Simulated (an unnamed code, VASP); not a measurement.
# TiSi: VASP beside the unnamed code

The input INCAR:

```
  PREC = Accurate
  ENCUT = 500
  EDIFF = 1E-6
  ISMEAR = -1
  SIGMA = 0.1
  LREAL = F
  LASPH = T
  NELM = 120
  ALGO = Normal
  ISIF = 2
  LWAVE = F
  LCHARG = T
  LELF = T
  LVHAR = T
  NBANDS = 15
  GGA_COMPAT = F
```

The input KPOINTS:

```
regular mesh
0
Gamma
  4 5 5
```

Contents of POSCAR:

```
TiSi
1.0
    3.7989490000      0.0000000000      0.0000000000
    0.0000000000      1.8066970000      2.1394810000
    0.0000000000     -1.8066970000      2.1394810000
Ti Si
1 1
Direct
    0.0063609158      0.0200097713      0.0326180286
    0.5033425476      0.5402137926      0.5524879757
```

Input for the unnamed code:

```yaml
crystal:
  lattice:
    - [3.798949, 0.0, 0.0]
    - [0.0, 1.806697, 2.139481]
    - [0.0, -1.806697, 2.139481]
  atoms:
    - { symbol: Ti, position: [0.006360915750053032, 0.02000977132517362, 0.03261802860416386] }
    - { symbol: Si, position: [0.5033425476191469, 0.5402137926194256, 0.5524879756578391] }
kpoints:
  mp_grid:
    grid: [4, 5, 5]
hamiltonian:
  xc: lda
scf:
  max_iter: 60
  algorithm: density_mixing
  n_extra_bands: 2
  occupations:
    method: fermi_dirac
    width: 0.1
output:
  forces: true
```

Alike in both runs: task single point; functional LDA; k mesh 4 × 5 × 5; occupations fermi-dirac, width 0.1 eV; no spin polarisation.

|  | VASP | unnamed code |
| --- | --- | --- |
| version | VASP 6.6.1 | unnamed code |
| potentials or method | VASP PAW LDA potentials, release 64 (Ti_sv, Si) | plane waves, PAW |
| plane-wave cutoff (eV) | 500 | 420 |
| valence electrons in the cell | 16 | 16 |

```tsv
	VASP	unnamed code	unnamed code less VASP
gap on the k mesh at the Fermi level (eV)	none	none	-
rms of the force components (eV/Å)	0.054	0.054	-0.0006
```

LDA's correlation is that of Perdew and Zunger in VASP and of Perdew and Wang (1992) in the unnamed code. Atom by atom the forces differ by 0.001 eV/Å (rms over components). A gap of «none» marks a metal or a gap that the smearing closes.

The k mesh is coarse, so the values compare programs but aren't converged.
